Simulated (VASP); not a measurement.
## WSe2: single point with PBEsol+D3(BJ)

The system is WSe2, a slab with vacuum.

```
Se W
1.0
     3.20803    0.00000    0.00000
    -1.60401    2.77823    0.00000
     0.00000    0.00000   24.76000
Se W
2 1
Direct
  0.66667 0.33333 0.31080
  0.66667 0.33333 0.44736
  0.33333 0.66667 0.37920
```

```yaml
Program: VASP 6.6.1
Task: single point
Functional: PBEsol
Dispersion: D3(BJ)
Potentials_or_basis: VASP PAW PBE potentials, release 64 (Se, W_sv)
Cutoff: 400 eV
k_mesh: 12 × 12 × 1
Occupations: gaussian, width 0.04 eV
Spin: no spin polarisation
```

```yaml
Largest_force: 0.166 eV/Å
Band_gap_on_the_k_mesh: 1.60 eV (least direct gap 1.95 eV)
Dispersion_energy_per_atom: -0.298 eV
```

Forces in eV/Å, atoms in the order of the input:
```
Se   0.000  0.000 -0.072
Se   0.000  0.000  0.166
W    0.000  0.000 -0.094
```

Levels at points of the mesh, in eV from the valence-band top:
```tsv
k point	band 11	band 12	band 13	band 14	band 15	band 16
(0.00, 0.00, 0.00)	-1.01	-1.01	-0.64	3.25	3.25	3.41
(0.50, 0.00, 0.00)	-2.35	-1.08	-0.67	2.80	2.95	3.80
```

Run time: 90 s on 1 thread of Intel Xeon 8481C, on a shared host, peak memory 0.32 GiB.

Caveat: the PAW data sets were made with another functional, which shifts forces and pressure a little; spin-orbit coupling is left out, which moves the levels of the heavy elements.
